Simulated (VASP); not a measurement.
# Ti (I4/mmm) in VASP: a series of runs, part 2 of 3

VASP 6.6.1. The steps go on from the part before.

## (3) Single point, r2SCAN (strain -0.050 along x and y, +0.000 along z)

Input file POSCAR:

```
Ti
1.0
    0.0000000000      1.9285000000      2.0300000000
    1.9285000000      0.0000000000      2.0300000000
    1.9285000000      1.9285000000      0.0000000000
Ti
1
Direct
    0.0000000000      0.0000000000      0.0000000000
```

Input file INCAR.step1:

```
PREC     = Accurate       # precision mode
ENCUT    = 520            # plane-wave cutoff, eV
ISMEAR   = 0              # smearing method
SIGMA    = 0.15           # smearing width, eV
LREAL    = False          # projectors in reciprocal space
LASPH    = True           # aspherical terms in the spheres
NELM     = 100            # most SCF steps
NBANDS   = 12             # bands
GGA      = PE             # functional
ALGO     = Normal         # electronic algorithm
EDIFF    = 1E-4           # SCF threshold, eV
LWAVE    = True           # write WAVECAR
LCHARG   = False          # write CHGCAR
```

Input file INCAR.step2:

```
PREC     = Accurate       # precision mode
ENCUT    = 520            # plane-wave cutoff, eV
EDIFF    = 1E-7           # SCF threshold, eV
ISMEAR   = 0              # smearing method
SIGMA    = 0.15           # smearing width, eV
LREAL    = False          # projectors in reciprocal space
LASPH    = True           # aspherical terms in the spheres
NELM     = 100            # most SCF steps
ALGO     = Normal         # electronic algorithm
ISIF     = 2              # what is computed and relaxed
LWAVE    = False          # write WAVECAR
LCHARG   = False          # write CHGCAR
METAGGA  = R2SCAN         # meta-GGA
LMIXTAU  = True         
NBANDS   = 12             # bands
ISTART   = 1
```

Input file KPOINTS:

```
Automatic mesh
0
Gamma
  20 20 20
```

Potentials or basis: VASP PAW PBE potentials, release 64 (Ti_sv).

On the command line:

```sh
cat potpaw_PBE.64/Ti_sv/POTCAR > POTCAR
cp INCAR.step1 INCAR
mpirun -np 1 vasp_std > vasp.out
cp INCAR.step2 INCAR
mpirun -np 1 vasp_std > vasp.out
```

OUTCAR:

```text
PREC = Accurate
   ENCUT = 520
   EDIFF = 1E-7
   ISMEAR = 0
   LREAL = False
   LASPH = True
   NELM = 100
   ISIF = 2
   METAGGA = R2SCAN
   ISTART = 1

 ion  position               nearest neighbor table
   1  0.000  0.000  0.000-

  LATTYP: Found a body centered tetragonal cell.
 ALAT       =     2.7273108550
 C/A-ratio  =     1.4886458551

  Lattice vectors:

 A1 = (  -1.9285000000,   0.0000000000,   2.0300000000)
 A2 = (   1.9285000000,   0.0000000000,   2.0300000000)
 A3 = (   0.0000000000,   1.9285000000,  -2.0300000000)

Analysis of symmetry for initial positions (statically):
=====================================================================
 Subroutine PRICEL returns:
 Original cell was already a primitive cell.

 Routine SETGRP: Setting up the symmetry group for a
 body centered tetragonal supercell.

 Subroutine GETGRP returns: Found 16 space group operations
 (whereof 16 operations were pure point group operations)
 out of a pool of 16 trial point group operations.

The static configuration has the point symmetry D_4h.

Analysis of symmetry for dynamics (positions and initial velocities):
=====================================================================
 Subroutine PRICEL returns:
 Original cell was already a primitive cell.

 Routine SETGRP: Setting up the symmetry group for a
 body centered tetragonal supercell.

 Subroutine GETGRP returns: Found 16 space group operations
 (whereof 16 operations were pure point group operations)
 out of a pool of 16 trial point group operations.

The dynamic configuration has the point symmetry D_4h.

 Subroutine INISYM returns: Found 16 space group operations
 (whereof 16 operations are pure point group operations),
 and found     1 'primitive' translations

----------------------------------------------------------------------------------------

                                     Primitive cell

  volume of cell :      15.0996

  direct lattice vectors                    reciprocal lattice vectors
     0.000000000  1.928500000  2.030000000    -0.259268862  0.259268862  0.246305419
     1.928500000  0.000000000  2.030000000     0.259268862 -0.259268862  0.246305419
     1.928500000  1.928500000  0.000000000     0.259268862  0.259268862 -0.246305419

  length of vectors
     2.800002187  2.800002187  2.727310855     0.441709231  0.441709231  0.441709231

  position of ions in fractional coordinates (direct lattice)
     0.000000000  0.000000000  0.000000000

  ion indices of the primitive-cell ions
   primitive index   ion index
                 1           1

----------------------------------------------------------------------------------------

 KPOINTS: Automatic mesh

Automatic generation of k-mesh.
 Grid dimensions read from file:
 generate k-points for:   20   20   20

 Generating k-lattice:

  Cartesian coordinates                     Fractional coordinates (reciprocal lattice)
    -0.012963443  0.012963443  0.012315271     0.050000000  0.000000000  0.000000000
     0.012963443 -0.012963443  0.012315271     0.000000000  0.050000000  0.000000000
     0.012963443  0.012963443 -0.012315271     0.000000000  0.000000000  0.050000000

  Length of vectors
     0.022085462  0.022085462  0.022085462

  Shift w.r.t. Gamma in fractional coordinates (k-lattice)
     0.000000000  0.000000000  0.000000000

 Subroutine IBZKPT returns following result:
 ===========================================

 Found    641 irreducible k-points:

 Following reciprocal coordinates:
            Coordinates               Weight
  0.000000  0.000000  0.000000      1.000000
  0.050000  0.000000  0.000000      8.000000
  0.100000  0.000000  0.000000      8.000000
  0.150000  0.000000  0.000000      8.000000
  0.200000  0.000000  0.000000      8.000000
  0.250000 -0.000000  0.000000      8.000000
[... 16 lines left out ...]
 -0.400000  0.050000  0.000000      8.000000
 -0.350000  0.050000  0.000000      8.000000
 [... further k-points ...]
   k-points           NKPTS =    641   k-points in BZ     NKDIM =    641   number of bands    NBANDS=     12
   number of dos      NEDOS =    301   number of ions     NIONS =      1
   total plane-waves  NPLWV =  11520
   dimension x,y,z NGX =    24 NGY =   24 NGZ =   20
   dimension x,y,z NGXF=    48 NGYF=   48 NGZF=   40
   ions per type =               1
   NGX,Y,Z   is equivalent  to a cutoff of  14.25, 14.25, 12.19 a.u.
   NGXF,Y,Z  is equivalent  to a cutoff of  28.50, 28.50, 24.38 a.u.
 SYSTEM =  unknown system
   PREC   = accura    normal or accurate (medium, high low for compatibility)
   ISTART =      1    job   : 0-new  1-cont  2-samecut
   ICHARG =      0    charge: 1-file 2-atom 10-const
   ISPIN  =      1    spin polarized calculation?
   LNONCOLLINEAR =      F non collinear calculations
   LSORBIT =      F    spin-orbit coupling
   LASPH  =      T    aspherical Exc in radial PAW
   ENCUT  =  520.0 eV  38.22 Ry    6.18 a.u.   5.21  5.21  5.07*2*pi/ulx,y,z
   NELM   =    100;   NELMIN=  2; NELMDL=  0     # of ELM steps
   EDIFF  = 0.1E-06   stopping-criterion for ELM
   LREAL  =      F    real-space projection
   EDIFFG = 0.1E-05   stopping-criterion for IOM
   NSW    =      0    number of steps for IOM
   IBRION =     -1    ionic relax: 0-MD 1-quasi-New 2-CG
   NFREE  =      0    steps in history (QN), initial steepest desc. (CG)
   ISIF   =      2    stress and relaxation
   ISYM   =      2    0-nonsym 1-usesym 2-fastsym
   POTIM  = 0.5000    time-step for ionic-motion
   TEBEG  =    0.0;   TEEND  =   0.0 temperature during run
   PSTRESS=    0.0 pullay stress
   NELECT =      12.0000    total number of electrons
   NUPDOWN=      -1.0000    fix difference up-down
   EMIN   =  10.00;   EMAX   =-10.00  energy-range for DOS
   EFERMI =   0.00;   METHOD = LEGACY
   ISMEAR =     0;   SIGMA  =   0.15  broadening in eV -4-tet -1-fermi 0-gaus
   EFERMI_NEDOS =   21; number of points for ismear=-14 and -15
   IALGO  =     38    algorithm
   IMIX   =      4    mixing-type and parameters
     AMIX     =   0.40;   BMIX     =  1.00
     AMIX_MAG =   1.60;   BMIX_MAG =  1.00
  volume/ion in A,a.u.               =      15.10       101.90
  Fermi-wavevector in a.u.,A,eV,Ry     =   1.516399  2.865578 31.286131  2.299466
  Thomas-Fermi vector in A             =   2.625794
   LORBIT       =      0    0 simple, 1 ext, 2 COOP (PROOUT), +10 PAW based schemes
   METAGGA = R2SCAN    functional components
   LHFCALC =     F    Hartree Fock is set to
   AEXX    =    0.0000 exact exchange contribution
   IVDW    =     0    specifies the selected vdW correction
   LEPSILON=     F    determine dielectric tensor
   LRPA    =     F    only Hartree local field effects (RPA)
 non-spin polarized calculation
 Gauss-broadening in eV      SIGMA  =   0.15
  energy-cutoff  :      520.00
  volume of cell :       15.10
 maximum number of plane-waves:       419
 NGX is ok and might be reduce to    24

 number of electron      12.0000000 magnetization

 Free energy of the ion-electron system (eV)
  ---------------------------------------------------
  ext. energy  EPLUGINS =         0.00000000
  ---------------------------------------------------
  free energy    TOTEN  =       -12.75265935 eV

  energy without entropy =      -12.73666183  energy(sigma->0) =      -12.74466059

 E-fermi :   9.8248     XC(G=0): -13.1470

 val. band max:        9.8230886977   @ k =  -0.1000   0.1500   0.1000
 cond. band min:       9.8270600733   @ k =  -0.2000   0.4000   0.2000
 fundamental gap:      0.0039713756
 Fermi energy:         9.8248382428

 k-point     1 :       0.0000    0.0000    0.0000
  band No.  band energies     occupation
      1     -48.9751      2.00000
      2     -23.5781      2.00000
      3     -23.5726      2.00000
      4     -23.5726      2.00000
      5       3.0861      2.00000
      6      10.6080      0.00000
      7      11.0900      0.00000
      8      11.0900      0.00000
      9      12.7500      0.00000
     10      13.3307      0.00000
     11      26.4169      0.00000
     12      30.9474      0.00000
[... 331 lines left out ...]
 k-point    24 :      -0.3500    0.0500    0.0000
  band No.  band energies     occupation
      1     -48.7829      2.00000
      2     -24.4986      2.00000
      3     -23.7408      2.00000
      4     -23.6476      2.00000
      5       6.5084      2.00000
      6       9.9196      0.37165
      7      10.6847      0.00000
      8      11.2793      0.00000
      9      13.6040      0.00000
     10      14.1858      0.00000
     11      21.8155      0.00000
     12      26.2556      0.00000

 [... further k-points ...]

------------------------ aborting loop because EDIFF is reached ----------------------------------------

  FORCE on cell =-STRESS in cart. coord.  units (eV):
  Direction    XX          YY          ZZ          XY          YZ          ZX
  --------------------------------------------------------------------------------------
  -------------------------------------------------------------------------------------
  Total        1.9253823      1.9253823      1.7972785      0.0000000      0.0000000     -0.0000000
  in kB      204.2971184    204.2971184    190.7043679      0.0000000      0.0000000     -0.0000000
  external PRESSURE =     199.7662016 kB  Pullay stress =       0.0000000 kB

 VOLUME and BASIS-vectors are now :
 -----------------------------------------------------------------------------
  energy-cutoff  :      520.00
  volume of cell :       15.10
      direct lattice vectors                 reciprocal lattice vectors
     0.000000000  1.928500000  2.030000000    -0.259268862  0.259268862  0.246305419
     1.928500000  0.000000000  2.030000000     0.259268862 -0.259268862  0.246305419
     1.928500000  1.928500000  0.000000000     0.259268862  0.259268862 -0.246305419

 POSITION                                       TOTAL-FORCE (eV/Angst)
 -----------------------------------------------------------------------------------
      0.00000      0.00000      0.00000         0.000000     -0.000000      0.000000
 -----------------------------------------------------------------------------------
    total drift:                                0.000000      0.000000     -0.000000

  FREE ENERGIE OF THE ION-ELECTRON SYSTEM (eV)
  ---------------------------------------------------
  free  energy   TOTEN  =       -12.7526593509 eV

  energy  without entropy=      -12.7366618252  energy(sigma->0) =      -12.74466059
```

Run time: 7.3 min. Hardware: 1 thread of Intel Xeon Platinum 8375C at 2.90GHz (Ice Lake), shared host; peak memory 0.23 GiB.

Results:

* Free energy: -12.7527 eV
* Pressure: 20.0 GPa
* Band gap on the k mesh: zero (bands 6 and 7 overlap by 1.58 eV)

Stress tensor (GPa, compression positive):
```
20.43  0.00  0.00
 0.00 20.43  0.00
 0.00  0.00 19.07
```

Levels at points of the mesh, in eV from the Fermi level:
| k point | band 4 | band 5 | band 6 | band 7 | band 8 | band 9 |
| --- | --- | --- | --- | --- | --- | --- |
| (0.00, 0.00, 0.00) | -33.40 | -6.74 | 0.78 | 1.27 | 1.27 | 2.93 |
| (0.50, 0.00, 0.00) | -33.50 | -3.05 | 0.71 | 0.90 | 1.24 | 4.39 |
| (0.50, 0.50, 0.00) | -33.72 | -3.19 | -2.10 | 2.84 | 4.58 | 4.80 |
| (0.50, 0.00, 0.50) | -33.74 | -3.23 | -2.26 | 3.98 | 4.52 | 4.61 |

Caveat: the cell differs from its parent crystal (strain -0.050 along x and y, +0.000 along z); the cell stands under pressure; the PAW data sets were made with another functional, which shifts forces and pressure a little.

## (4) Single point, r2SCAN (strain -0.025 along x and y, -0.050 along z)

Input file POSCAR:

```
Ti
1.0
    0.0000000000      1.9792500000      1.9285000000
    1.9792500000      0.0000000000      1.9285000000
    1.9792500000      1.9792500000      0.0000000000
Ti
1
Direct
    0.0000000000      0.0000000000      0.0000000000
```

Input file INCAR.step1:

```
PREC = Accurate
ENCUT = 520
ISMEAR = 0
SIGMA = 0.15
LREAL = F
LASPH = T
NELM = 60
NBANDS = 12
GGA = PE
ALGO = Normal
EDIFF = 1E-4
LWAVE = T
LCHARG = F
```

Input file INCAR.step2:

```
PREC = Accurate
ENCUT = 520
EDIFF = 1E-7
ISMEAR = 0
SIGMA = 0.15
LREAL = F
LASPH = T
NELM = 60
ALGO = Normal
ISIF = 2
LWAVE = F
LCHARG = F
METAGGA = R2SCAN
LMIXTAU = T
NBANDS = 12
ISTART = 1
```

Input file KPOINTS:

```
regular mesh
0
Gamma
  20 20 20
```

On the command line:

```sh
cat potpaw_PBE.64/Ti_sv/POTCAR > POTCAR
cp INCAR.step1 INCAR
mpirun -np 1 vasp_std > vasp.out
cp INCAR.step2 INCAR
mpirun -np 1 vasp_std > vasp.out
```

Wall time 7.8 min (1 thread of Intel Xeon Platinum 8375C at 2.90GHz (Ice Lake), shared host); peak memory 0.23 GiB.

It converged, with:

```
Free energy            : -12.7556 eV
Pressure               : 19.9 GPa
Band gap on the k mesh : zero (bands 6 and 7 overlap by 1.60 eV)
```

Stress tensor (GPa, compression positive):
```
19.64  0.00  0.00
 0.00 19.64  0.00
 0.00  0.00 20.46
```

Levels at points of the mesh, in eV from the Fermi level:
| k point | band 3 | band 4 | band 5 | band 6 | band 7 | band 8 | band 9 | band 10 |
| --- | --- | --- | --- | --- | --- | --- | --- | --- |
| (0.00, 0.00, 0.00) | -33.41 | -33.40 | -6.75 | 1.01 | 1.01 | 1.24 | 3.09 | 3.36 |
| (0.50, 0.00, 0.00) | -33.56 | -33.52 | -3.05 | 0.83 | 0.89 | 1.10 | 4.43 | 4.56 |
| (0.50, 0.50, 0.00) | -33.81 | -33.81 | -3.23 | -2.29 | 3.97 | 4.54 | 4.81 | 4.81 |
| (0.50, 0.00, 0.50) | -33.79 | -33.74 | -3.22 | -2.18 | 3.38 | 4.55 | 4.71 | 4.89 |

Caveat: the cell differs from its parent crystal (strain -0.025 along x and y, -0.050 along z); the cell stands under pressure; the PAW data sets were made with another functional, which shifts forces and pressure a little.

(Continued in part 3 of 3.)
